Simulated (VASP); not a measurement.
The system is CaB6.

```
Ca B
1.0
     4.14500    0.00000    0.00000
     0.00000    4.14500    0.00000
     0.00000    0.00000    4.14500
Ca B
1 6
Cartesian
  2.0725 2.0725 2.0725
  0.0000 0.0000 1.2145
  0.0000 0.0000 2.9305
  1.2145 0.0000 0.0000
  2.9305 0.0000 0.0000
  0.0000 1.2145 0.0000
  0.0000 2.9305 0.0000
```

```yaml
Program: VASP 6.6.1
Task: relaxation of cell and atoms
Functional: LDA
Potentials_or_basis: VASP PAW LDA potentials, release 64 (Ca_sv, B)
Cutoff: 600 eV
k_mesh: 6 × 6 × 6
Occupations: gaussian, width 0.1 eV
Spin: no spin polarisation
```

At the start: pressure -4.2 GPa; volume 10.17 Å³/atom.

Problem. Where does the relaxation end?

Solution. Over 5 steps the energy falls by 17.5 meV/atom and the volume is 9.77 Å³/atom (-3.9 %); space group Pm-3m (No. 221, to 0.1 Å) before and after.

The path:
```
step  energy change (eV)  largest force (eV/Å)  pressure (GPa)  volume (Å³)
   1              0.0000                1.1733           -4.22        71.22
   2              0.1054                2.2817           -1.53        68.49
   3             -0.1028                0.1892           -3.78        70.04
   4             -0.1175                0.0499            2.05        67.61
   5             -0.1227                0.0333            0.01        68.42
```

Final structure:
```xyz
7
Lattice="4.0900 0.0000 0.0000 0.0000 4.0900 0.0000 0.0000 0.0000 4.0900" Properties=species:S:1:pos:R:3 pbc="T T T"
Ca    2.0450    2.0450    2.0450
B     0.0000    0.0000    1.2212
B     0.0000    0.0000    2.8689
B     1.2212    0.0000    0.0000
B     2.8689    4.0900    0.0000
B     0.0000    1.2212    0.0000
B     0.0000    2.8689    0.0000
```

Caveat: the relaxation stopped at a loose force limit of 0.05 eV/Å, so its end isn't a converged minimum.

Timing: the LDA cell relaxation behind this (7 atoms in its input) took 2.4 min of wall time on one MPI rank of virtual AMD Turin. The command was `mpirun -np 1 vasp_std > vasp.out`. The host was shared with other jobs, which can slow a run.
